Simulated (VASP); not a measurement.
# Ni (Fm-3m) in VASP: notebook, part 2 of 3

VASP 6.6.1. Earlier steps stand in the parts before.

## Step 3: Electric field gradients, PBE, collinear spin, ferromagnetic start (volume scaled by 0.97)

Contents of INCAR:

```
PREC = Accurate
ENCUT = 520
EDIFF = 1E-8
ISMEAR = -1
SIGMA = 0.08
LREAL = F
LASPH = T
NELM = 150
ALGO = Normal
ISIF = 2
LWAVE = F
LCHARG = F
ISPIN = 2
MAGMOM = 1.5
LORBIT = 11
LMAXMIX = 4
GGA = PE
LEFG = T
NBANDS = 15
```

Contents of KPOINTS:

```
regular mesh
0
Gamma
  18 18 18
```

Contents of POSCAR:

```
Ni
1.0
    0.0000000000      1.7418262899      1.7418262899
    1.7418262899      0.0000000000      1.7418262899
    1.7418262899      1.7418262899      0.0000000000
Ni
1
Direct
    0.0000000000      0.0000000000      0.0000000000
```

Potentials or basis: VASP PAW PBE potentials, release 64 (Ni).

On the command line:

```console
$ cat potpaw_PBE.64/Ni/POTCAR > POTCAR
$ mpirun -np 1 vasp_std > vasp.out
```

OUTCAR:

```text
PREC = Accurate
   ENCUT = 520
   EDIFF = 1E-8
   ISMEAR = -1
   LREAL = F
   LASPH = T
   NELM = 150
   ISIF = 2
   ISPIN = 2
   LORBIT = 11
   GGA = PE

 ion  position               nearest neighbor table
   1  0.000  0.000  0.000-

  LATTYP: Found a face centered cubic cell.
 ALAT       =     3.4836525798

  Lattice vectors:

 A1 = (   0.0000000000,   1.7418262899,   1.7418262899)
 A2 = (   1.7418262899,   0.0000000000,   1.7418262899)
 A3 = (   1.7418262899,   1.7418262899,   0.0000000000)

Analysis of symmetry for initial positions (statically):
=====================================================================
 Subroutine PRICEL returns:
 Original cell was already a primitive cell.

 Routine SETGRP: Setting up the symmetry group for a
 face centered cubic supercell.

 Subroutine GETGRP returns: Found 48 space group operations
 (whereof 48 operations were pure point group operations)
 out of a pool of 48 trial point group operations.

The static configuration has the point symmetry O_h .

Analysis of symmetry for dynamics (positions and initial velocities):
=====================================================================
 Subroutine PRICEL returns:
 Original cell was already a primitive cell.

 Routine SETGRP: Setting up the symmetry group for a
 face centered cubic supercell.

 Subroutine GETGRP returns: Found 48 space group operations
 (whereof 48 operations were pure point group operations)
 out of a pool of 48 trial point group operations.

The dynamic configuration has the point symmetry O_h .

Analysis of structural, dynamic, and magnetic symmetry:
=====================================================================
 Subroutine PRICEL returns:
 Original cell was already a primitive cell.

 Routine SETGRP: Setting up the symmetry group for a
 face centered cubic supercell.

 Subroutine GETGRP returns: Found 48 space group operations
 (whereof 48 operations were pure point group operations)
 out of a pool of 48 trial point group operations.

The overall configuration has the point symmetry O_h .

 Subroutine INISYM returns: Found 48 space group operations
 (whereof 48 operations are pure point group operations),
 and found     1 'primitive' translations

----------------------------------------------------------------------------------------

                                     Primitive cell

  volume of cell :      10.5693

  direct lattice vectors                    reciprocal lattice vectors
     0.000000000  1.741826290  1.741826290    -0.287055031  0.287055031  0.287055031
     1.741826290  0.000000000  1.741826290     0.287055031 -0.287055031  0.287055031
     1.741826290  1.741826290  0.000000000     0.287055031  0.287055031 -0.287055031

  length of vectors
     2.463314362  2.463314362  2.463314362     0.497193899  0.497193899  0.497193899

  position of ions in fractional coordinates (direct lattice)
     0.000000000  0.000000000  0.000000000

  ion indices of the primitive-cell ions
   primitive index   ion index
                 1           1

----------------------------------------------------------------------------------------

 KPOINTS: regular mesh

Automatic generation of k-mesh.
 Grid dimensions read from file:
 generate k-points for:   18   18   18

 Generating k-lattice:

  Cartesian coordinates                     Fractional coordinates (reciprocal lattice)
[... 111 lines left out ...]
 fundamental gap:      0.0026742378
 Fermi energy:         9.7827640732

 spin component 1

 k-point     1 :       0.0000    0.0000    0.0000
  band No.  band energies     occupation
      1       0.5775      1.00000
      2       7.2991      1.00000
      3       7.2991      1.00000
      4       7.2991      1.00000
      5       8.5151      1.00000
      6       8.5151      1.00000
      7      33.7598      0.00000
      8      37.8489      0.00000
      9      37.8489      0.00000
     10      37.8489      0.00000
     11      40.8911      0.00000
     12      40.8911      0.00000
     13      40.8911      0.00000
     14      43.7780      0.00000
[... 403 lines left out ...]
      4       7.5821      1.00000
      5       8.4120      1.00000
      6       8.7395      1.00000
      7      25.0662      0.00000
      8      32.1839      0.00000
      9      35.6536      0.00000
     10      37.7961      0.00000
     11      40.1896      0.00000
     12      40.4715      0.00000
     13      44.9231      0.00000
     14      46.0385      0.00000
     15      49.0793      0.00000

 [... further k-points ...]

 spin component 2

 k-point     1 :       0.0000    0.0000    0.0000
  band No.  band energies     occupation
      1       0.5477      1.00000
      2       8.0259      1.00000
      3       8.0259      1.00000
      4       8.0259      1.00000
      5       9.0928      0.99982
      6       9.0928      0.99982
      7      33.6089      0.00000
      8      37.8315      0.00000
      9      37.8315      0.00000
     10      37.8315      0.00000
     11      40.9941      0.00000
     12      40.9941      0.00000
     13      40.9941      0.00000
     14      43.6594      0.00000
[... 403 lines left out ...]
      4       8.2636      1.00000
      5       9.0403      0.99991
      6       9.3825      0.99333
      7      25.1994      0.00000
      8      32.1945      0.00000
      9      35.6264      0.00000
     10      37.8739      0.00000
     11      40.2298      0.00000
     12      40.4483      0.00000
     13      44.9209      0.00000
     14      46.1519      0.00000
     15      49.2391      0.00000

 [... further k-points ...]

------------------------ aborting loop because EDIFF is reached ----------------------------------------

  FORCE on cell =-STRESS in cart. coord.  units (eV):
  Direction    XX          YY          ZZ          XY          YZ          ZX
  --------------------------------------------------------------------------------------
  -------------------------------------------------------------------------------------
  Total        0.4213250      0.4213250      0.4213250      0.0000000      0.0000000      0.0000000
  in kB       63.8680014     63.8680014     63.8680014      0.0000000      0.0000000      0.0000000
  external PRESSURE =      63.8680014 kB  Pullay stress =       0.0000000 kB

 VOLUME and BASIS-vectors are now :
 -----------------------------------------------------------------------------
  energy-cutoff  :      520.00
  volume of cell :       10.57
      direct lattice vectors                 reciprocal lattice vectors
     0.000000000  1.741826290  1.741826290    -0.287055031  0.287055031  0.287055031
     1.741826290  0.000000000  1.741826290     0.287055031 -0.287055031  0.287055031
     1.741826290  1.741826290  0.000000000     0.287055031  0.287055031 -0.287055031

 POSITION                                       TOTAL-FORCE (eV/Angst)
 -----------------------------------------------------------------------------------
      0.00000      0.00000      0.00000         0.000000      0.000000     -0.000000
 -----------------------------------------------------------------------------------
    total drift:                                0.000000      0.000000     -0.000000

  FREE ENERGIE OF THE ION-ELECTRON SYSTEM (eV)
  ---------------------------------------------------
  free  energy   TOTEN  =        -5.4829058989 eV

  energy  without entropy=       -5.4497151739  energy(sigma->0) =       -5.46631054

 Electric field gradients (V/A^2)
---------------------------------------------------------------------
 ion       V_xx      V_yy      V_zz      V_xy      V_xz      V_yz
---------------------------------------------------------------------
   1       0.000    -0.000     0.000    -0.000    -0.000    -0.000
---------------------------------------------------------------------

 Electric field gradients after diagonalization (V/A^2)
 (convention: |V_zz| > |V_xx| > |V_yy|)
----------------------------------------------------------------------
 ion       V_xx      V_yy      V_zz     asymmetry (V_yy - V_xx)/ V_zz
----------------------------------------------------------------------
   1       0.000     0.000    -0.001       0.000
----------------------------------------------------------------------

           NMR quadrupolar parameters

 Cq : quadrupolar parameter    Cq=e*Q*V_zz/h
 eta: asymmetry parameters     (V_yy - V_xx)/ V_zz
 Q  : nuclear electric quadrupole moment in mb (millibarn)
----------------------------------------------------------------------
 ion       Cq(MHz)       eta       Q (mb)
----------------------------------------------------------------------
   1      -0.000       0.000       1.000
----------------------------------------------------------------------

 total charge

# of ion       s       p       d       tot
------------------------------------------
    1        0.510   0.524   8.329   9.363

 magnetization (x)

# of ion       s       p       d       tot
------------------------------------------
    1       -0.006  -0.024   0.649   0.618
```

stdout:

```text
POSCAR found type information on POSCAR Ni
 POSCAR found :  1 types and       1 ions
 scaLAPACK will be used
 LDA part: xc-table for (Slater+PW92), standard interpolation
 POSCAR, INCAR and KPOINTS ok, starting setup
 FFT: planning ... GRIDC
 FFT: planning ... GRID_SOFT
 FFT: planning ... GRID
 WAVECAR not read
 entering main loop
ion   1
```

Wall time 37 s (1 thread of Intel Xeon Platinum 8559C (Emerald Rapids), shared host); peak memory 0.15 GiB.

Results:

```yaml
Free_energy: -5.4829 eV
Pressure: 6.4 GPa
Net_moment: 0.61 μB per cell
Site_moments: Ni +0.62 μB
Valence_electrons_inside_the_program's_atomic_spheres: Ni 9.36
```

Caveat: the cell differs from its parent crystal (volume scaled by 0.97); without QUAD_EFG the Cq values of the log hold for a quadrupole moment of 1 mb, not for the nuclei.

## Step 4: Electric field gradients, PBE, collinear spin, ferromagnetic start

This run uses another cell than the first one, of 10.90 Å³/atom, 1.063 times its volume.

Contents of INCAR:

```
SYSTEM = Ni
PREC = Accurate
ENCUT = 520
EDIFF = 1E-8
ISMEAR = -1
SIGMA = 0.08
LREAL = .False.
LASPH = .True.
NELM = 150
ALGO = Normal
ISIF = 2
LWAVE = .False.
LCHARG = .False.
ISPIN = 2
MAGMOM = 1.5
LORBIT = 11
LMAXMIX = 4
GGA = PE
LEFG = .True.
NBANDS = 15
```

Contents of KPOINTS:

```
Automatic mesh
0
Gamma
  18 18 18
  0 0 0
```

Contents of POSCAR:

```
Ni
1.0
    0.0000000000      1.7596012552      1.7596012552
    1.7596012552      0.0000000000      1.7596012552
    1.7596012552      1.7596012552      0.0000000000
Ni
1
Direct
    0.0000000000      0.0000000000      0.0000000000
```

Potentials or basis: VASP PAW PBE potentials, release 64 (Ni).

On the command line:

```console
$ cat potpaw_PBE.64/Ni/POTCAR > POTCAR
$ mpirun -np 1 vasp_std > vasp.out
```

OUTCAR:

```text
SYSTEM = Ni
   PREC = Accurate
   ENCUT = 520
   EDIFF = 1E-8
   ISMEAR = -1
   LREAL = .False.
   LASPH = .True.
   NELM = 150
   ISIF = 2
   ISPIN = 2
   LORBIT = 11
   GGA = PE

 ion  position               nearest neighbor table
   1  0.000  0.000  0.000-

  LATTYP: Found a face centered cubic cell.
 ALAT       =     3.5192025104

  Lattice vectors:

 A1 = (   0.0000000000,   1.7596012552,   1.7596012552)
 A2 = (   1.7596012552,   0.0000000000,   1.7596012552)
 A3 = (   1.7596012552,   1.7596012552,   0.0000000000)

Analysis of symmetry for initial positions (statically):
=====================================================================
 Subroutine PRICEL returns:
 Original cell was already a primitive cell.

 Routine SETGRP: Setting up the symmetry group for a
 face centered cubic supercell.

 Subroutine GETGRP returns: Found 48 space group operations
 (whereof 48 operations were pure point group operations)
 out of a pool of 48 trial point group operations.
[... 1069 lines left out ...]
     1.759601255  0.000000000  1.759601255     0.284155287 -0.284155287  0.284155287
     1.759601255  1.759601255  0.000000000     0.284155287  0.284155287 -0.284155287

 POSITION                                       TOTAL-FORCE (eV/Angst)
 -----------------------------------------------------------------------------------
      0.00000      0.00000      0.00000         0.000000      0.000000      0.000000
 -----------------------------------------------------------------------------------
    total drift:                                0.000000      0.000000      0.000000

  FREE ENERGIE OF THE ION-ELECTRON SYSTEM (eV)
  ---------------------------------------------------
  free  energy   TOTEN  =        -5.4891861202 eV

  energy  without entropy=       -5.4548065674  energy(sigma->0) =       -5.47199634

 Electric field gradients (V/A^2)
---------------------------------------------------------------------
 ion       V_xx      V_yy      V_zz      V_xy      V_xz      V_yz
---------------------------------------------------------------------
   1      -0.000    -0.000     0.000    -0.002    -0.002    -0.002
---------------------------------------------------------------------

 Electric field gradients after diagonalization (V/A^2)
 (convention: |V_zz| > |V_xx| > |V_yy|)
----------------------------------------------------------------------
 ion       V_xx      V_yy      V_zz     asymmetry (V_yy - V_xx)/ V_zz
----------------------------------------------------------------------
   1       0.002     0.002    -0.003       0.000
----------------------------------------------------------------------

           NMR quadrupolar parameters

 Cq : quadrupolar parameter    Cq=e*Q*V_zz/h
 eta: asymmetry parameters     (V_yy - V_xx)/ V_zz
 Q  : nuclear electric quadrupole moment in mb (millibarn)
----------------------------------------------------------------------
 ion       Cq(MHz)       eta       Q (mb)
----------------------------------------------------------------------
   1      -0.000       0.000       1.000
----------------------------------------------------------------------

 total charge

# of ion       s       p       d       tot
------------------------------------------
    1        0.497   0.496   8.314   9.307

 magnetization (x)

# of ion       s       p       d       tot
------------------------------------------
    1       -0.006  -0.024   0.657   0.627
```

stdout:

```text
POSCAR found type information on POSCAR Ni
 POSCAR found :  1 types and       1 ions
 scaLAPACK will be used
 LDA part: xc-table for (Slater+PW92), standard interpolation
 POSCAR, INCAR and KPOINTS ok, starting setup
 FFT: planning ... GRIDC
 FFT: planning ... GRID_SOFT
 FFT: planning ... GRID
 WAVECAR not read
 entering main loop
ion   1
```

Run time: 48 s. Hardware: 1 thread of Intel Xeon Platinum 8559C (Emerald Rapids), shared host; peak memory 0.16 GiB.

What came out:

```
Free energy                                           : -5.4892 eV
Pressure                                              : 0.0 GPa
Net moment                                            : 0.62 μB per cell
Site moments                                          : Ni +0.63 μB
Valence electrons inside the program's atomic spheres : Ni 9.31
```

Caveat: without QUAD_EFG the Cq values of the log hold for a quadrupole moment of 1 mb, not for the nuclei.

[end of part 2 of 3]
